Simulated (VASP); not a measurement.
Wanted: the native input for a VASP 6.6.1 run.

```yaml
Task: single point
Functional: LDA
Potentials_or_basis: VASP PAW LDA potentials, release 64 (Ca_sv, Al, Si, H)
Cutoff: 500 eV
k_mesh: 9 × 9 × 8
Occupations: gaussian, width 0.03 eV
Spin: no spin polarisation
Dipole_correction: no
Further_INCAR_settings: ALGO = Normal; EDIFF = 1e-06; NBANDS = 17
```

The structure of CaAlSiH lies in POSCAR:

```
CaAlSiH
1.0
    4.0556106146      0.0000000000      0.0000000000
   -2.0278053073      3.5122618201      0.0000000000
    0.0000000000      0.0000000000      4.4205799667
Ca Al Si H
1 1 1 1
Direct
    1.0000000000      0.0000000000      0.0144380808
    0.6666666667      0.3333333333      0.4671393426
    0.3333333333      0.6666666667      0.5525711928
    0.6666666667      0.3333333333      0.0685610103
```

This cell differs from its parent crystal: atoms displaced along a vibrational mode, the cell strained.

The input as run:

INCAR

```
ALGO = Normal
EDIFF = 1E-6
ENCUT = 500
GGA_COMPAT = False
ISIF = 2
ISMEAR = 0
LASPH = True
LCHARG = False
LREAL = False
LWAVE = False
NBANDS = 17
NELM = 120
PREC = Accurate
SIGMA = 0.03
```

KPOINTS

```
k-points
0
Gamma
  9 9 8
```

Potentials or basis: VASP PAW LDA potentials, release 64 (Ca_sv, Al, Si, H).

The run is started by

```bash
$ cat potpaw_LDA.64/Ca_sv/POTCAR potpaw_LDA.64/Al/POTCAR potpaw_LDA.64/Si/POTCAR potpaw_LDA.64/H/POTCAR > POTCAR
$ mpirun -np 1 vasp_std > vasp.out
```

It gave:

| Quantity | Value |
| --- | --- |
| Pressure | 2.1 GPa |
| Largest force | 0.235 eV/Å |
| Band gap on the k mesh | 0.11 eV (least direct gap 0.94 eV) |

Caveat: the cell differs from its parent crystal (atoms displaced along a vibrational mode, the cell strained).

Wall time 100 s on 1 thread of Intel Xeon 8481C, on a shared host, peak memory 0.22 GiB.
